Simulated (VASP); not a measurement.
Set up this calculation in VASP 6.6.1, as the native input.

```
Task                   : relaxation of cell and atoms
Functional             : LDA
Potentials or basis    : VASP PAW LDA potentials, release 64 (C)
Cutoff                 : 600 eV
k mesh                 : 20 × 20 × 10
Occupations            : gaussian, width 0.1 eV
Spin                   : no spin polarisation
Target pressure        : 90 GPa
Dipole correction      : no
Further INCAR settings : ALGO = Normal; EDIFF = 1e-06; IBRION = 2; EDIFFG = -0.008; NSW = 70; ISIF = 3
```

The structure of C lies in POSCAR:

```
C
1.0
    1.1629433860     -2.0004295031      0.0000000000
    1.1629433860      2.0004295031      0.0000000000
    0.0000000000      0.0000000000      4.8455936287
C
4
Direct
    0.0838532653      0.9161467347      0.7500000000
    0.5838532653      0.4161467347      0.2500000000
    0.9161467347      0.0838532653      0.2500000000
    0.4161467347      0.5838532653      0.7500000000
```

One way to write it, as run:

INCAR

```
  PREC = Accurate
  ENCUT = 600
  EDIFF = 1E-6
  ISMEAR = 0
  SIGMA = 0.1
  LREAL = F
  LASPH = T
  NELM = 100
  ALGO = Normal
  ISIF = 3
  LWAVE = F
  LCHARG = F
  GGA = CA
  IBRION = 2
  NSW = 70
  EDIFFG = -0.008
  PSTRESS = 900.0
```

KPOINTS

```
Automatic mesh
0
Gamma
  20 20 10
```

Potentials or basis: VASP PAW LDA potentials, release 64 (C).

Launch:

```bash
$ cat potpaw_LDA.64/C/POTCAR > POTCAR
$ mpirun -np 1 vasp_std > vasp.out
```

It gave:

- Relaxed volume: 5.48 Å³/atom
- Relaxed cell: a = 2.342 Å, b = 2.342 Å, c = 4.596 Å, α = 90.00°, β = 90.00°, γ = 119.49°
- Space group after relaxing (to 0.1 Å): Fmmm (No. 69)
- Energy change on relaxing (the run minimises the enthalpy): +48.5 meV/atom
- Ionic steps: 12
- Pressure after relaxing: 90.1 GPa
- Largest force after relaxing: 0.007 eV/Å
- Band gap on the k mesh: zero (bands 8 and 9 overlap by 1.05 eV)

Caveat: the cell is relaxed towards a set pressure, so the run minimises the enthalpy, not the energy.

Run time: 7.2 min on 1 thread of AMD EPYC 9R45 (Zen 5), with other jobs on the host, peak memory 0.23 GiB.
